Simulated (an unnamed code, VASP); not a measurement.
Zr: VASP beside the unnamed code

The input INCAR:

```
PREC = Accurate ; ENCUT = 400
EDIFF = 1E-6 ; ISMEAR = -1
SIGMA = 0.01 ; LREAL = F
LASPH = T ; NELM = 200
ALGO = Normal ; ISIF = 2
LWAVE = F ; LCHARG = F
ISPIN = 2 ; MAGMOM = 4
LORBIT = 11 ; LMAXMIX = 4
GGA = RP ; NBANDS = 16
ISYM = 0 ; GGA_COMPAT = F
```

KPOINTS

```
Automatic mesh
0
Gamma
  1 1 1
```

File POSCAR:

```
Zr
1.0
   14.0000000000      0.0000000000      0.0000000000
    0.0000000000     14.4000000000      0.0000000000
    0.0000000000      0.0000000000     14.8000000000
Zr
1
Direct
    0.5000000000      0.5000000000      0.5000000000
```

Input for the unnamed code:

```yaml
crystal:
  lattice:
    - [14.0, 0.0, 0.0]
    - [0.0, 14.4, 0.0]
    - [0.0, 0.0, 14.8]
  atoms:
    - { symbol: Zr, position: [0.5, 0.5, 0.5], spin: 4.0 }
  symmetry: { detect: false, time_reversal: true }
hamiltonian:
  xc: rpbe
  pseudopotentials:
    kind: paw
    paw:
      Zr: "pseudopotentials/Zr.paw"
basis:
  ecutwfc: 420
  fft_grid_basis: typed
kpoints:
  mp_grid: { grid: [1, 1, 1], shift: [0, 0, 0] }
magnetization:
  spin_polarized: true
scf:
  occupations: { method: fermi_dirac, width: 0.01 }
```

Alike in both runs: task single point; functional RPBE; k mesh 1 × 1 × 1; occupations fermi-dirac, width 0.01 eV; collinear spin.

```csv
,VASP,unnamed code
version,VASP 6.6.1,unnamed code
potentials or method,"VASP PAW PBE potentials, release 64 (Zr_sv)","plane waves (420 eV) with PAW, scalar-relativistic"
plane-wave cutoff (eV),400,420
valence electrons in the cell,12,12
```

|  | VASP | unnamed code | unnamed code less VASP |
| --- | --- | --- | --- |
| gap on the k mesh at the Fermi level (eV) | 0.83 | 0.83 | +0.002 |
| net moment per atom (μB) | 4.00 | 2.00 | -2.000 |
| size of the moment on the site where the two differ most (μB) | 2.08 | 2.00 | -0.077 |

The net moments are unlike, so the other rows may belong to different states. VASP's potentials were made for PBE, not for RPBE. Site moments also hang on the region over which each program counts them. The unnamed code's warnings: given moment on shells.
